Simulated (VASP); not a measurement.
# B3As4 (P-43m) in VASP: a series of runs

Aim: see how the results for B3As4 move with the level of theory and the settings. Levels: r2SCAN, PBE. Tasks: single point.

All numbers are computed with VASP 6.6.1; they aren't measurements. Logs are shortened: lines on timing, memory, paths and dates and some standing lists are left out, and cuts for length are marked.

## 1. The cell of the first run

It takes space group P-43m (No. 215, cubic). The conventional cell has a = 4.769 Å, b = 4.769 Å, c = 4.769 Å, α = 90.00°, β = 90.00°, γ = 90.00°. Within 2.7 Å of B (site symmetry -42m) lie 4 As at 2.07 Å. Within 2.7 Å of As (site symmetry 3m) lie 3 B at 2.07 Å.

## 2. Single point, r2SCAN

File POSCAR:

```
B3As4
1.0
    4.7689594832      0.0000000000      0.0000000000
    0.0000000000      4.7689594832      0.0000000000
    0.0000000000      0.0000000000      4.7689594832
B As
3 4
Direct
    0.5000000000      0.0000000000      0.5000000000
    0.0000000000      0.5000000000      0.5000000000
    0.5000000000      0.5000000000      0.0000000000
    0.7524300653      0.7524300653      0.2475699347
    0.2475699347      0.2475699347      0.2475699347
    0.7524300653      0.2475699347      0.7524300653
    0.2475699347      0.7524300653      0.7524300653
```

File INCAR.step1:

```
SYSTEM = B3As4
  PREC = Accurate
  ENCUT = 550
  ISMEAR = 0
  SIGMA = 0.1
  LREAL = .False.
  LASPH = .True.
  NELM = 120
  NBANDS = 24
  GGA = PE
  ALGO = Normal
  EDIFF = 1E-5
  LWAVE = .True.
  LCHARG = .False.
  GGA_COMPAT = .False.
```

File INCAR.step2:

```
SYSTEM = B3As4
  PREC = Accurate
  ENCUT = 550
  EDIFF = 1E-6
  ISMEAR = 0
  SIGMA = 0.1
  LREAL = .False.
  LASPH = .True.
  NELM = 120
  ALGO = Normal
  ISIF = 2
  LWAVE = .False.
  LCHARG = .False.
  METAGGA = R2SCAN
  LMIXTAU = .True.
  NBANDS = 24
  ISTART = 1
  GGA_COMPAT = .False.
```

File KPOINTS:

```
regular mesh
0
Gamma
  6 6 6
  0 0 0
```

Potentials or basis: VASP PAW PBE potentials, release 64 (B, As).

Run with:

```console
> cat potpaw_PBE.64/B/POTCAR potpaw_PBE.64/As/POTCAR > POTCAR
> cp INCAR.step1 INCAR
> mpirun -np 1 vasp_std > vasp.out
> cp INCAR.step2 INCAR
> mpirun -np 1 vasp_std > vasp.out
```

OUTCAR:

```text
SYSTEM = B3As4
   PREC = Accurate
   ENCUT = 550
   EDIFF = 1E-6
   ISMEAR = 0
   LREAL = .False.
   LASPH = .True.
   NELM = 120
   ISIF = 2
   METAGGA = R2SCAN
   ISTART = 1

 ion  position               nearest neighbor table
   1  0.500  0.000  0.500-   4 2.07   5 2.07   6 2.07   7 2.07
   2  0.000  0.500  0.500-   4 2.07   5 2.07   6 2.07   7 2.07
   3  0.500  0.500  0.000-   4 2.07   5 2.07   6 2.07   7 2.07
   4  0.752  0.752  0.248-   1 2.07   2 2.07   3 2.07
   5  0.248  0.248  0.248-   1 2.07   2 2.07   3 2.07
   6  0.752  0.248  0.752-   1 2.07   2 2.07   3 2.07
   7  0.248  0.752  0.752-   1 2.07   2 2.07   3 2.07

  LATTYP: Found a simple cubic cell.
 ALAT       =     4.7689594832

  Lattice vectors:

 A1 = (   4.7689594832,   0.0000000000,   0.0000000000)
 A2 = (   0.0000000000,   4.7689594832,   0.0000000000)
 A3 = (   0.0000000000,   0.0000000000,   4.7689594832)

Analysis of symmetry for initial positions (statically):
=====================================================================
 Subroutine PRICEL returns:
 Original cell was already a primitive cell.

 Routine SETGRP: Setting up the symmetry group for a
 simple cubic supercell.

 Subroutine GETGRP returns: Found 24 space group operations
 (whereof 24 operations were pure point group operations)
 out of a pool of 48 trial point group operations.

The static configuration has the point symmetry T_d .

Analysis of symmetry for dynamics (positions and initial velocities):
=====================================================================
 Subroutine PRICEL returns:
 Original cell was already a primitive cell.

 Routine SETGRP: Setting up the symmetry group for a
 simple cubic supercell.

 Subroutine GETGRP returns: Found 24 space group operations
 (whereof 24 operations were pure point group operations)
 out of a pool of 48 trial point group operations.

The dynamic configuration has the point symmetry T_d .

 Subroutine INISYM returns: Found 24 space group operations
 (whereof 24 operations are pure point group operations),
 and found     1 'primitive' translations

----------------------------------------------------------------------------------------

                                     Primitive cell

  volume of cell :     108.4603

  direct lattice vectors                    reciprocal lattice vectors
     4.768959483  0.000000000  0.000000000     0.209689347  0.000000000  0.000000000
     0.000000000  4.768959483  0.000000000     0.000000000  0.209689347  0.000000000
     0.000000000  0.000000000  4.768959483     0.000000000  0.000000000  0.209689347

  length of vectors
     4.768959483  4.768959483  4.768959483     0.209689347  0.209689347  0.209689347

  position of ions in fractional coordinates (direct lattice)
     0.500000000  0.000000000  0.500000000
     0.000000000  0.500000000  0.500000000
     0.500000000  0.500000000  0.000000000
     0.752430065  0.752430065  0.247569935
     0.247569935  0.247569935  0.247569935
     0.752430065  0.247569935  0.752430065
     0.247569935  0.752430065  0.752430065

  ion indices of the primitive-cell ions
   primitive index   ion index
                 1           1
                 2           2
                 3           3
                 4           4
                 5           5
                 6           6
                 7           7

----------------------------------------------------------------------------------------

 KPOINTS: regular mesh

Automatic generation of k-mesh.
 Grid dimensions read from file:
 generate k-points for:    6    6    6

 Generating k-lattice:

  Cartesian coordinates                     Fractional coordinates (reciprocal lattice)
     0.034948225  0.000000000  0.000000000     0.166666667  0.000000000  0.000000000
     0.000000000  0.034948225  0.000000000     0.000000000  0.166666667  0.000000000
     0.000000000  0.000000000  0.034948225     0.000000000  0.000000000  0.166666667

  Length of vectors
     0.034948225  0.034948225  0.034948225

  Shift w.r.t. Gamma in fractional coordinates (k-lattice)
     0.000000000  0.000000000  0.000000000

 Subroutine IBZKPT returns following result:
 ===========================================

 Found     20 irreducible k-points:

 Following reciprocal coordinates:
            Coordinates               Weight
  0.000000  0.000000  0.000000      1.000000
  0.166667  0.000000  0.000000      6.000000
  0.333333  0.000000  0.000000      6.000000
  0.500000  0.000000  0.000000      3.000000
  0.166667  0.166667  0.000000     12.000000
  0.333333  0.166667  0.000000     24.000000
[... 12 lines left out ...]
  0.500000  0.500000  0.333333      6.000000
  0.500000  0.500000  0.500000      1.000000
   k-points           NKPTS =     20   k-points in BZ     NKDIM =     20   number of bands    NBANDS=     24
   number of dos      NEDOS =    301   number of ions     NIONS =      7
   total plane-waves  NPLWV =  46656
   dimension x,y,z NGX =    36 NGY =   36 NGZ =   36
   dimension x,y,z NGXF=    72 NGYF=   72 NGZF=   72
   ions per type =               3   4
   NGX,Y,Z   is equivalent  to a cutoff of  12.55, 12.55, 12.55 a.u.
   NGXF,Y,Z  is equivalent  to a cutoff of  25.10, 25.10, 25.10 a.u.
 SYSTEM =  B3As4
   PREC   = accura    normal or accurate (medium, high low for compatibility)
   ISTART =      1    job   : 0-new  1-cont  2-samecut
   ICHARG =      0    charge: 1-file 2-atom 10-const
   ISPIN  =      1    spin polarized calculation?
   LNONCOLLINEAR =      F non collinear calculations
   LSORBIT =      F    spin-orbit coupling
   LASPH  =      T    aspherical Exc in radial PAW
   ENCUT  =  550.0 eV  40.42 Ry    6.36 a.u.   9.12  9.12  9.12*2*pi/ulx,y,z
   NELM   =    120;   NELMIN=  2; NELMDL=  0     # of ELM steps
   EDIFF  = 0.1E-05   stopping-criterion for ELM
   LREAL  =      F    real-space projection
   EDIFFG = 0.1E-04   stopping-criterion for IOM
   NSW    =      0    number of steps for IOM
   IBRION =     -1    ionic relax: 0-MD 1-quasi-New 2-CG
   NFREE  =      0    steps in history (QN), initial steepest desc. (CG)
   ISIF   =      2    stress and relaxation
   ISYM   =      2    0-nonsym 1-usesym 2-fastsym
   POTIM  = 0.5000    time-step for ionic-motion
   TEBEG  =    0.0;   TEEND  =   0.0 temperature during run
   PSTRESS=    0.0 pullay stress
   NELECT =      29.0000    total number of electrons
   NUPDOWN=      -1.0000    fix difference up-down
   EMIN   =  10.00;   EMAX   =-10.00  energy-range for DOS
   EFERMI =   0.00;   METHOD = LEGACY
   ISMEAR =     0;   SIGMA  =   0.10  broadening in eV -4-tet -1-fermi 0-gaus
   EFERMI_NEDOS =   21; number of points for ismear=-14 and -15
   IALGO  =     38    algorithm
   IMIX   =      4    mixing-type and parameters
     AMIX     =   0.40;   BMIX     =  1.00
     AMIX_MAG =   1.60;   BMIX_MAG =  1.00
  volume/ion in A,a.u.               =      15.49       104.56
  Fermi-wavevector in a.u.,A,eV,Ry     =   1.054671  1.993040 15.134194  1.112332
  Thomas-Fermi vector in A             =   2.189841
   LORBIT       =      0    0 simple, 1 ext, 2 COOP (PROOUT), +10 PAW based schemes
   METAGGA = R2SCAN    functional components
   LHFCALC =     F    Hartree Fock is set to
   AEXX    =    0.0000 exact exchange contribution
   IVDW    =     0    specifies the selected vdW correction
   LEPSILON=     F    determine dielectric tensor
   LRPA    =     F    only Hartree local field effects (RPA)
 non-spin polarized calculation
 Gauss-broadening in eV      SIGMA  =   0.10
  energy-cutoff  :      550.00
  volume of cell :      108.46
 maximum number of plane-waves:      3191
   NGX = 19   NGY = 19   NGZ = 19

 number of electron      28.9999999 magnetization

 Free energy of the ion-electron system (eV)
  ---------------------------------------------------
  ext. energy  EPLUGINS =         0.00000000
  ---------------------------------------------------
  free energy    TOTEN  =       -79.53226752 eV

  energy without entropy =      -79.52155361  energy(sigma->0) =      -79.52691056

 E-fermi :   5.2282     XC(G=0): -10.8012

 val. band max:        5.1166773718   @ k =   0.3333   0.3333   0.1667
 cond. band min:       5.2405560453   @ k =   0.3333   0.0000   0.0000
 fundamental gap:      0.1238786735
 Fermi energy:         5.2281670386

 k-point     1 :       0.0000    0.0000    0.0000
  band No.  band energies     occupation
      1     -10.3878      2.00000
      2      -5.9986      2.00000
      3      -5.9986      2.00000
      4      -5.9986      2.00000
      5      -3.7632      2.00000
      6      -3.7632      2.00000
[... 16 lines left out ...]
     23      10.2893      0.00000
     24      10.2893      0.00000

 k-point     2 :       0.1667    0.0000    0.0000
  band No.  band energies     occupation
      1     -10.2333      2.00000
      2      -6.7408      2.00000
      3      -5.9627      2.00000
      4      -5.9627      2.00000
      5      -3.6725      2.00000
      6      -3.0064      2.00000
[... 16 lines left out ...]
     23      10.1486      0.00000
     24      11.0783      0.00000

 k-point     3 :       0.3333    0.0000    0.0000
  band No.  band energies     occupation
      1      -9.7835      2.00000
      2      -7.8893      2.00000
      3      -5.8880      2.00000
      4      -5.8880      2.00000
      5      -3.4611      2.00000
      6      -1.8807      2.00000
[... 16 lines left out ...]
     23      10.8068      0.00000
     24      12.5865      0.00000
[... 406 lines left out ...]
 k-point    19 :       0.5000    0.5000    0.3333
  band No.  band energies     occupation
      1      -7.7559      2.00000
      2      -7.7064      2.00000
      3      -7.7064      2.00000
      4      -6.8219      2.00000
      5      -3.1883      2.00000
      6      -3.1772      2.00000
[... 16 lines left out ...]
     23      10.8420      0.00000
     24      11.1014      0.00000

 k-point    20 :       0.5000    0.5000    0.5000
  band No.  band energies     occupation
      1      -7.6108      2.00000
      2      -7.6108      2.00000
      3      -7.6108      2.00000
      4      -6.8270      2.00000
      5      -3.5410      2.00000
      6      -3.5410      2.00000
[... 16 lines left out ...]
     23      10.8559      0.00000
     24      10.8559      0.00000

------------------------ aborting loop because EDIFF is reached ----------------------------------------

  FORCE on cell =-STRESS in cart. coord.  units (eV):
  Direction    XX          YY          ZZ          XY          YZ          ZX
  --------------------------------------------------------------------------------------
  -------------------------------------------------------------------------------------
  Total       -1.1143792     -1.1143792     -1.1143792      0.0000000      0.0000000     -0.0000000
  in kB      -16.4616236    -16.4616236    -16.4616236      0.0000000      0.0000000     -0.0000000
  external PRESSURE =     -16.4616236 kB  Pullay stress =       0.0000000 kB

 VOLUME and BASIS-vectors are now :
 -----------------------------------------------------------------------------
  energy-cutoff  :      550.00
  volume of cell :      108.46
      direct lattice vectors                 reciprocal lattice vectors
     4.768959483  0.000000000  0.000000000     0.209689347  0.000000000  0.000000000
     0.000000000  4.768959483  0.000000000     0.000000000  0.209689347  0.000000000
     0.000000000  0.000000000  4.768959483     0.000000000  0.000000000  0.209689347

 POSITION                                       TOTAL-FORCE (eV/Angst)
 -----------------------------------------------------------------------------------
      2.38448      0.00000      2.38448         0.000000      0.000000      0.000000
      0.00000      2.38448      2.38448         0.000000      0.000000      0.000000
      2.38448      2.38448      0.00000        -0.000000      0.000000      0.000000
      3.58831      3.58831      1.18065        -0.083379     -0.083379      0.083379
      1.18065      1.18065      1.18065         0.083379      0.083379      0.083379
      3.58831      1.18065      3.58831        -0.083379      0.083379     -0.083379
      1.18065      3.58831      3.58831         0.083379     -0.083379     -0.083379
 -----------------------------------------------------------------------------------
    total drift:                               -0.000000     -0.000000      0.000000

  FREE ENERGIE OF THE ION-ELECTRON SYSTEM (eV)
  ---------------------------------------------------
  free  energy   TOTEN  =       -79.5322675178 eV

  energy  without entropy=      -79.5215536121  energy(sigma->0) =      -79.52691056
```

Wall time 2.3 min (1 thread of Intel Xeon 8481C, shared host); peak memory 0.23 GiB.

Results:

| Quantity | Value |
| --- | --- |
| Free energy | -79.5323 eV |
| Pressure | -1.6 GPa |
| Largest force | 0.144 eV/Å |
| Band gap on the k mesh | zero (an odd number of electrons rules out a gap without spin polarisation) |

Forces on the atoms (eV/Å):
```
B    0.000  0.000  0.000
B    0.000  0.000  0.000
B    0.000  0.000  0.000
As  -0.083 -0.083  0.083
As   0.083  0.083  0.083
As  -0.083  0.083 -0.083
As   0.083 -0.083 -0.083
```

Caveat: the PAW data sets were made with another functional, which shifts forces and pressure a little; an odd number of electrons without spin polarisation forces a metal; a magnetic or distorted state may lie lower.

## 3. Single point, PBE

This run uses another cell than the first one, of 15.59 Å³/atom.

File INCAR:

```
PREC = Accurate
ENCUT = 500
EDIFF = 1E-6
ISMEAR = 0
SIGMA = 0.1
LREAL = F
LASPH = T
NELM = 120
ALGO = Normal
ISIF = 2
LWAVE = F
LCHARG = F
GGA = PE
NBANDS = 24
GGA_COMPAT = F
```

File KPOINTS:

```
regular mesh
0
Gamma
  4 4 4
```

File POSCAR:

```
B3As4
1.0
    4.7783040978      0.0000000000      0.0000000000
    0.0000000000      4.7783040978      0.0000000000
    0.0000000000      0.0000000000      4.7783040978
B As
3 4
Direct
    0.5000000000      0.0000000000      0.5000000000
    0.0000000000      0.5000000000      0.5000000000
    0.5000000000      0.5000000000      0.0000000000
    0.7520202539      0.7520202539      0.2479797461
    0.2479797461      0.2479797461      0.2479797461
    0.7520202539      0.2479797461      0.7520202539
    0.2479797461      0.7520202539      0.7520202539
```

Potentials or basis: VASP PAW PBE potentials, release 64 (B, As).

Run with:

```console
> cat potpaw_PBE.64/B/POTCAR potpaw_PBE.64/As/POTCAR > POTCAR
> mpirun -np 1 vasp_std > vasp.out
```

Wall time 19 s (1 thread of Intel Xeon 8481C, shared host); peak memory 0.2 GiB.

The run converged. Its results:

```yaml
Free_energy: -37.1659 eV
Pressure: -0.2 GPa
Largest_force: 0.040 eV/Å
Band_gap_on_the_k_mesh: zero (an odd number of electrons rules out a gap without spin polarisation)
```

Forces on the atoms (eV/Å):
```
B    0.000  0.000  0.000
B    0.000  0.000  0.000
B    0.000  0.000  0.000
As  -0.023 -0.023  0.023
As   0.023  0.023  0.023
As  -0.023  0.023 -0.023
As   0.023 -0.023 -0.023
```

Levels at points of the mesh, in eV from the Fermi level:
| k point | band 12 | band 13 | band 14 | band 15 | band 16 | band 17 |
| --- | --- | --- | --- | --- | --- | --- |
| (0.00, 0.00, 0.00) | -2.52 | -2.52 | 1.33 | 1.33 | 1.33 | 1.85 |
| (0.50, 0.00, 0.00) | -2.47 | -2.47 | -2.02 | -0.28 | -0.28 | 2.22 |
| (0.50, 0.50, 0.00) | -2.78 | -1.77 | -1.77 | 0.49 | 0.49 | 3.74 |
| (0.50, 0.50, 0.50) | -1.60 | -1.60 | 1.05 | 1.05 | 1.05 | 3.03 |

Caveat: an odd number of electrons without spin polarisation forces a metal; a magnetic or distorted state may lie lower.

The gap in the log of VASP goes by the Fermi energy; the results here count the filled bands.